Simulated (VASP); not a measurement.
# Mn (P6_3/mmc) in VASP: further runs

The runs below take Mn through single point, with PBE.

Program: VASP 6.6.1. These are calculated values, not measurements. Logs are shortened: lines on timing, memory, paths and dates and some standing lists are left out, and cuts for length are marked.

## 1. The cell of the first run

It takes space group P6_3/mmc (No. 194, hexagonal). Conventional cell: a = 2.662 Å, b = 2.662 Å, c = 4.309 Å, α = 90.00°, β = 90.00°, γ = 120.00°. Mn (site symmetry -6m2) has 12 Mn at 2.65 to 2.66 Å within 3.5 Å.

## 2. Single point, PBE, collinear spin, ferromagnetic start

Contents of INCAR:

```
PREC = Accurate
ENCUT = 520
EDIFF = 1E-6
ISMEAR = 0
SIGMA = 0.1
LREAL = F
LASPH = T
NELM = 150
ALGO = Fast
ISIF = 2
LWAVE = F
LCHARG = F
ISPIN = 2
MAGMOM = 4 4
LORBIT = 11
LMAXMIX = 4
GGA = PE
NBANDS = 24
```

Contents of KPOINTS:

```
regular mesh
0
Gamma
  6 6 4
```

Contents of POSCAR:

```
Mn
1.0
    2.6624783745      0.0000000000      0.0000000000
   -1.3312391873      2.3057739094      0.0000000000
    0.0000000000      0.0000000000      4.3087972953
Mn
2
Direct
    0.3333333333      0.6666666667      0.2500000000
    0.6666666667      0.3333333333      0.7500000000
```

Potentials or basis: VASP PAW PBE potentials, release 64 (Mn_pv).

Run with:

```bash
> cat potpaw_PBE.64/Mn_pv/POTCAR > POTCAR
> mpirun -np 1 vasp_std > vasp.out
```

OUTCAR:

```text
PREC = Accurate
   ENCUT = 520
   EDIFF = 1E-6
   ISMEAR = 0
   LREAL = F
   LASPH = T
   NELM = 150
   ISIF = 2
   ISPIN = 2
   LORBIT = 11
   GGA = PE

 ion  position               nearest neighbor table
   1  0.333  0.667  0.250-   2 2.65   2 2.65   2 2.65   2 2.65   2 2.65   2 2.65
   2  0.667  0.333  0.750-   1 2.65   1 2.65   1 2.65   1 2.65   1 2.65   1 2.65

  LATTYP: Found a hexagonal cell.
 ALAT       =     2.6624783745
 C/A-ratio  =     1.6183407672

  Lattice vectors:

 A1 = (   2.6624783745,   0.0000000000,   0.0000000000)
 A2 = (  -1.3312391873,   2.3057739094,   0.0000000000)
 A3 = (   0.0000000000,   0.0000000000,   4.3087972953)

Analysis of symmetry for initial positions (statically):
=====================================================================
 Subroutine PRICEL returns:
 Original cell was already a primitive cell.

 Routine SETGRP: Setting up the symmetry group for a
 hexagonal supercell.

 Subroutine GETGRP returns: Found 24 space group operations
 (whereof 12 operations were pure point group operations)
 out of a pool of 24 trial point group operations.

The static configuration has the point symmetry D_3d.
 The point group associated with its full space group is D_6h.

Analysis of symmetry for dynamics (positions and initial velocities):
=====================================================================
 Subroutine PRICEL returns:
 Original cell was already a primitive cell.

 Routine SETGRP: Setting up the symmetry group for a
 hexagonal supercell.

 Subroutine GETGRP returns: Found 24 space group operations
 (whereof 12 operations were pure point group operations)
 out of a pool of 24 trial point group operations.

The dynamic configuration has the point symmetry D_3d.
 The point group associated with its full space group is D_6h.

Analysis of structural, dynamic, and magnetic symmetry:
=====================================================================
 Subroutine PRICEL returns:
 Original cell was already a primitive cell.

 Routine SETGRP: Setting up the symmetry group for a
 hexagonal supercell.

 Subroutine GETGRP returns: Found 24 space group operations
 (whereof 12 operations were pure point group operations)
 out of a pool of 24 trial point group operations.

The overall configuration has the point symmetry D_3d.
 The point group associated with its full space group is D_6h.

 Subroutine INISYM returns: Found 24 space group operations
 (whereof 12 operations are pure point group operations),
 and found     1 'primitive' translations

----------------------------------------------------------------------------------------

                                     Primitive cell

  volume of cell :      26.4520

  direct lattice vectors                    reciprocal lattice vectors
     2.662478375  0.000000000  0.000000000     0.375589905  0.216846933  0.000000000
    -1.331239187  2.305773909  0.000000000     0.000000000  0.433693866  0.000000000
     0.000000000  0.000000000  4.308797295     0.000000000  0.000000000  0.232083324

  length of vectors
     2.662478375  2.662478375  4.308797295     0.433693866  0.433693866  0.232083324

  position of ions in fractional coordinates (direct lattice)
     0.333333333  0.666666667  0.250000000
     0.666666667  0.333333333  0.750000000

  ion indices of the primitive-cell ions
   primitive index   ion index
                 1           1
                 2           2

----------------------------------------------------------------------------------------

 KPOINTS: regular mesh

Automatic generation of k-mesh.
 Grid dimensions read from file:
 generate k-points for:    6    6    4

 Generating k-lattice:

  Cartesian coordinates                     Fractional coordinates (reciprocal lattice)
     0.062598318  0.036141155  0.000000000     0.166666667  0.000000000  0.000000000
     0.000000000  0.072282311  0.000000000     0.000000000  0.166666667  0.000000000
     0.000000000  0.000000000  0.058020831     0.000000000  0.000000000  0.250000000

  Length of vectors
     0.072282311  0.072282311  0.058020831

  Shift w.r.t. Gamma in fractional coordinates (k-lattice)
     0.000000000  0.000000000  0.000000000

 Subroutine IBZKPT returns following result:
 ===========================================

 Found     21 irreducible k-points:

 Following reciprocal coordinates:
            Coordinates               Weight
  0.000000  0.000000  0.000000      1.000000
  0.166667  0.000000  0.000000      6.000000
  0.333333  0.000000  0.000000      6.000000
  0.500000  0.000000  0.000000      3.000000
  0.166667  0.166667  0.000000      6.000000
  0.333333  0.166667  0.000000     12.000000
[... 13 lines left out ...]
  0.333333  0.166667  0.500000     12.000000
  0.333333  0.333333  0.500000      2.000000
   k-points           NKPTS =     21   k-points in BZ     NKDIM =     21   number of bands    NBANDS=     24
   number of dos      NEDOS =    301   number of ions     NIONS =      2
   total plane-waves  NPLWV =  12800
   dimension x,y,z NGX =    20 NGY =   20 NGZ =   32
   dimension x,y,z NGXF=    40 NGYF=   40 NGZF=   64
   ions per type =               2
   NGX,Y,Z   is equivalent  to a cutoff of  12.49, 12.49, 12.35 a.u.
   NGXF,Y,Z  is equivalent  to a cutoff of  24.98, 24.98, 24.69 a.u.
 SYSTEM =  unknown system
   PREC   = accura    normal or accurate (medium, high low for compatibility)
   ISTART =      0    job   : 0-new  1-cont  2-samecut
   ICHARG =      2    charge: 1-file 2-atom 10-const
   ISPIN  =      2    spin polarized calculation?
   LNONCOLLINEAR =      F non collinear calculations
   LSORBIT =      F    spin-orbit coupling
   LASPH  =      T    aspherical Exc in radial PAW
   ENCUT  =  520.0 eV  38.22 Ry    6.18 a.u.   4.95  4.95  8.01*2*pi/ulx,y,z
   NELM   =    150;   NELMIN=  2; NELMDL= -5     # of ELM steps
   EDIFF  = 0.1E-05   stopping-criterion for ELM
   LREAL  =      F    real-space projection
   EDIFFG = 0.1E-04   stopping-criterion for IOM
   NSW    =      0    number of steps for IOM
   IBRION =     -1    ionic relax: 0-MD 1-quasi-New 2-CG
   NFREE  =      0    steps in history (QN), initial steepest desc. (CG)
   ISIF   =      2    stress and relaxation
   ISYM   =      2    0-nonsym 1-usesym 2-fastsym
   POTIM  = 0.5000    time-step for ionic-motion
   TEBEG  =    0.0;   TEEND  =   0.0 temperature during run
   PSTRESS=    0.0 pullay stress
   NELECT =      26.0000    total number of electrons
   NUPDOWN=      -1.0000    fix difference up-down
   EMIN   =  10.00;   EMAX   =-10.00  energy-range for DOS
   EFERMI =   0.00;   METHOD = LEGACY
   ISMEAR =     0;   SIGMA  =   0.10  broadening in eV -4-tet -1-fermi 0-gaus
   EFERMI_NEDOS =   21; number of points for ismear=-14 and -15
   IALGO  =     68    algorithm
   IMIX   =      4    mixing-type and parameters
     AMIX     =   0.40;   BMIX     =  1.00
     AMIX_MAG =   1.60;   BMIX_MAG =  1.00
  volume/ion in A,a.u.               =      13.23        89.25
  Fermi-wavevector in a.u.,A,eV,Ry     =   1.627720  3.075944 36.048253  2.649472
  Thomas-Fermi vector in A             =   2.720469
   LORBIT       =     11    0 simple, 1 ext, 2 COOP (PROOUT), +10 PAW based schemes
   GGA     = PE    functional components
   LHFCALC =     F    Hartree Fock is set to
   AEXX    =    0.0000 exact exchange contribution
   IVDW    =     0    specifies the selected vdW correction
   LEPSILON=     F    determine dielectric tensor
   LRPA    =     F    only Hartree local field effects (RPA)
 spin polarized calculation
 RMM-DIIS sequential band-by-band and
 Gauss-broadening in eV      SIGMA  =   0.10
  energy-cutoff  :      520.00
  volume of cell :       26.45
 maximum number of plane-waves:       732
 NGX is ok and might be reduce to    20
   NGX =  9   NGY =  9   NGZ = 17

 number of electron      26.0000034 magnetization       5.4701749

 Free energy of the ion-electron system (eV)
  ---------------------------------------------------
  ext. energy  EPLUGINS =         0.00000000
  ---------------------------------------------------
  free energy    TOTEN  =       -16.95283098 eV

  energy without entropy =      -16.92865172  energy(sigma->0) =      -16.94074135

 E-fermi :   8.2139     XC(G=0): -12.7337

 val. band max:        8.1997611117   @ k =   0.3333   0.0000   0.2500
 cond. band min:       8.2306057915   @ k =   0.3333   0.3333   0.5000
 fundamental gap:      0.0308446798
 Fermi energy:         8.2139329184

 spin component 1

 k-point     1 :       0.0000    0.0000    0.0000
  band No.  band energies     occupation
      1     -41.0873      1.00000
      2     -40.7122      1.00000
      3     -40.7122      1.00000
      4     -40.7082      1.00000
      5     -40.6580      1.00000
      6     -40.6580      1.00000
[... 16 lines left out ...]
     23      29.8706      0.00000
     24      29.8708      0.00000

 k-point     2 :       0.1667    0.0000    0.0000
  band No.  band energies     occupation
      1     -41.0554      1.00000
      2     -40.7802      1.00000
      3     -40.7340      1.00000
      4     -40.7279      1.00000
      5     -40.7217      1.00000
      6     -40.6693      1.00000
[... 16 lines left out ...]
     23      28.5694      0.00000
     24      29.9954      0.00000

 k-point     3 :       0.3333    0.0000    0.0000
  band No.  band energies     occupation
      1     -40.9786      1.00000
      2     -40.9182      1.00000
      3     -40.8629      1.00000
      4     -40.7754      1.00000
      5     -40.7617      1.00000
      6     -40.6938      1.00000
[... 16 lines left out ...]
     23      24.3530      0.00000
     24      28.2842      0.00000
[... 433 lines left out ...]
 k-point    20 :       0.3333    0.1667    0.5000
  band No.  band energies     occupation
      1     -40.9947      1.00000
      2     -40.9947      1.00000
      3     -40.8217      1.00000
      4     -40.8217      1.00000
      5     -40.7539      1.00000
      6     -40.7539      1.00000
[... 16 lines left out ...]
     23      25.6582      0.00000
     24      25.6582      0.00000

 k-point    21 :       0.3333    0.3333    0.5000
  band No.  band energies     occupation
      1     -40.9755      1.00000
      2     -40.9755      1.00000
      3     -40.8759      1.00000
      4     -40.8759      1.00000
      5     -40.7566      1.00000
      6     -40.7566      1.00000
[... 16 lines left out ...]
     23      28.4828      0.00000
     24      28.4967      0.00000
 Fermi energy:         8.2139329184

 spin component 2

 k-point     1 :       0.0000    0.0000    0.0000
  band No.  band energies     occupation
      1     -38.1797      1.00000
      2     -37.8694      1.00000
      3     -37.8694      1.00000
      4     -37.8112      1.00000
      5     -37.8112      1.00000
      6     -37.7591      1.00000
[... 16 lines left out ...]
     23      31.0205      0.00000
     24      31.0206      0.00000

 k-point     2 :       0.1667    0.0000    0.0000
  band No.  band energies     occupation
      1     -38.1440      1.00000
      2     -37.9452      1.00000
      3     -37.8934      1.00000
      4     -37.8889      1.00000
      5     -37.8235      1.00000
      6     -37.7738      1.00000
[... 16 lines left out ...]
     23      29.0218      0.00000
     24      30.1902      0.00000

 k-point     3 :       0.3333    0.0000    0.0000
  band No.  band energies     occupation
      1     -38.0991      1.00000
      2     -38.0580      1.00000
      3     -38.0380      1.00000
      4     -37.9390      1.00000
      5     -37.8502      1.00000
      6     -37.8176      1.00000
[... 16 lines left out ...]
     23      25.3078      0.00000
     24      28.6032      0.00000
[... 433 lines left out ...]
 k-point    20 :       0.3333    0.1667    0.5000
  band No.  band energies     occupation
      1     -38.1555      1.00000
      2     -38.1555      1.00000
      3     -37.9690      1.00000
      4     -37.9690      1.00000
      5     -37.8591      1.00000
      6     -37.8591      1.00000
[... 16 lines left out ...]
     23      26.4071      0.00000
     24      26.4071      0.00000

 k-point    21 :       0.3333    0.3333    0.5000
  band No.  band energies     occupation
      1     -38.1248      1.00000
      2     -38.1248      1.00000
      3     -38.0507      1.00000
      4     -38.0507      1.00000
      5     -37.8496      1.00000
      6     -37.8496      1.00000
[... 16 lines left out ...]
     23      29.3374      0.00000
     24      29.4215      0.00000

------------------------ aborting loop because EDIFF is reached ----------------------------------------

  FORCE on cell =-STRESS in cart. coord.  units (eV):
  Direction    XX          YY          ZZ          XY          YZ          ZX
  --------------------------------------------------------------------------------------
  -------------------------------------------------------------------------------------
  Total       -0.8657553     -0.8657553     -0.3645739      0.0000000      0.0000000      0.0000000
  in kB      -52.4380921    -52.4380921    -22.0819409      0.0000000      0.0000000      0.0000000
  external PRESSURE =     -42.3193750 kB  Pullay stress =       0.0000000 kB

 VOLUME and BASIS-vectors are now :
 -----------------------------------------------------------------------------
  energy-cutoff  :      520.00
  volume of cell :       26.45
      direct lattice vectors                 reciprocal lattice vectors
     2.662478375  0.000000000  0.000000000     0.375589905  0.216846933  0.000000000
    -1.331239187  2.305773909  0.000000000     0.000000000  0.433693866  0.000000000
     0.000000000  0.000000000  4.308797295     0.000000000  0.000000000  0.232083324

 POSITION                                       TOTAL-FORCE (eV/Angst)
 -----------------------------------------------------------------------------------
     -0.00000      1.53718      1.07720         0.000000     -0.000000      0.000000
      1.33124      0.76859      3.23160        -0.000000      0.000000      0.000000
 -----------------------------------------------------------------------------------
    total drift:                               -0.000000      0.000000     -0.000000

  FREE ENERGIE OF THE ION-ELECTRON SYSTEM (eV)
  ---------------------------------------------------
  free  energy   TOTEN  =       -16.9528309795 eV

  energy  without entropy=      -16.9286517209  energy(sigma->0) =      -16.94074135

 total charge

# of ion       s       p       d       tot
------------------------------------------
    1        0.360   6.283   5.020  11.663
    2        0.360   6.283   5.020  11.663
--------------------------------------------------
tot          0.720  12.566  10.040  23.326

 magnetization (x)

# of ion       s       p       d       tot
------------------------------------------
    1       -0.006   0.011   2.636   2.640
    2       -0.006   0.011   2.636   2.640
--------------------------------------------------
tot         -0.012   0.021   5.272   5.280
```

It took 92 s on 1 thread of Intel Xeon 6975P-C (Granite Rapids), shared host; peak memory 0.15 GiB.

What came out:

```yaml
Free_energy: -16.9528 eV
Pressure: -4.2 GPa
Net_moment: 5.47 μB per cell
Site_moments: Mn +2.64 μB
Valence_electrons_inside_the_program's_atomic_spheres: Mn 11.66
```

Stress tensor (GPa, compression positive):
```
-5.24  0.00  0.00
 0.00 -5.24  0.00
 0.00  0.00 -2.21
```

Levels at points of the mesh, in eV from the Fermi level:
Spin up:
| k point | band 14 | band 15 | band 16 | band 17 | band 18 | band 19 |
| --- | --- | --- | --- | --- | --- | --- |
| (0.00, 0.00, 0.00) | -1.29 | -1.29 | -0.16 | -0.16 | -0.16 | 6.19 |
| (0.50, 0.00, 0.00) | 0.07 | 0.11 | 0.26 | 1.70 | 3.41 | 8.71 |
| (0.00, 0.00, 0.50) | -1.95 | -0.46 | -0.46 | -0.46 | -0.46 | 13.47 |
| (0.50, 0.00, 0.50) | -0.41 | 0.20 | 0.20 | 1.57 | 1.57 | 6.89 |
Spin down:
```tsv
k point	band 6	band 7	band 8	band 9	band 10	band 11	band 12	band 13	band 14	band 15
(0.00, 0.00, 0.00)	-45.97	-7.43	-3.01	0.33	0.41	0.51	0.51	0.90	0.90	1.51
(0.50, 0.00, 0.00)	-46.07	-2.71	-2.30	-1.90	-0.96	0.42	0.48	0.75	2.78	2.95
(0.00, 0.00, 0.50)	-46.05	-5.35	-5.35	-0.27	-0.27	0.47	0.47	0.47	0.47	2.41
(0.50, 0.00, 0.50)	-46.09	-2.71	-2.71	-1.05	-1.05	1.13	1.13	1.58	1.58	2.88
```

Caveat: the k points lie up to 0.45 Å⁻¹ apart.

## 3. Single point, PBE

This run uses another cell than the first one, of 10.71 Å³/atom, 0.810 times its volume.

Contents of INCAR:

```
SYSTEM = Mn
PREC = Accurate
ENCUT = 520
EDIFF = 1E-6
ISMEAR = 0
SIGMA = 0.1
LREAL = .False.
LASPH = .True.
NELM = 80
ALGO = Fast
ISIF = 2
LWAVE = .False.
LCHARG = .False.
GGA = PE
NBANDS = 20
```

Contents of KPOINTS:

```
regular mesh
0
Gamma
  18 18 10
  0 0 0
```

Contents of POSCAR:

```
Mn
1.0
    2.4812404929      0.0000000000      0.0000000000
   -1.2406202464      2.1488172997      0.0000000000
    0.0000000000      0.0000000000      4.0161585546
Mn
2
Direct
    0.3333333333      0.6666666667      0.2500000000
    0.6666666667      0.3333333333      0.7500000000
```

Potentials or basis: VASP PAW PBE potentials, release 64 (Mn_pv).

Run with:

```bash
> cat potpaw_PBE.64/Mn_pv/POTCAR > POTCAR
> mpirun -np 1 vasp_std > vasp.out
```

Run time: 30 s. Hardware: 1 thread of Intel Xeon 6975P-C (Granite Rapids), shared host; peak memory 0.18 GiB.

The run converged. Its results:

| Item | Value |
| --- | --- |
| Free energy | -17.8942 eV |
| Pressure | -0.1 GPa |
| Band gap on the k mesh | zero (band 13 reaches 11.56 eV, above the bottom of band 14 at 9.39 eV) |

Stress tensor (GPa, compression positive):
```
-0.09  0.00  0.00
 0.00 -0.09  0.00
 0.00  0.00 -0.27
```

Levels at points of the mesh, in eV from the Fermi level:
```tsv
k point	band 11	band 12	band 13	band 14	band 15	band 16
(0.00, 0.00, 0.00)	-0.94	-0.47	-0.47	0.05	0.05	0.74
(0.50, 0.00, 0.00)	-1.15	-0.93	-0.41	1.83	1.97	2.04
(0.00, 0.00, 0.50)	-1.02	-1.02	-1.02	-1.02	1.20	1.20
(0.50, 0.00, 0.50)	0.19	0.19	0.86	0.86	1.96	1.96
```

Caveat: the run has no spin polarisation. Spin polarisation is off, so any magnetic state and its effect on volume and gap are missing.
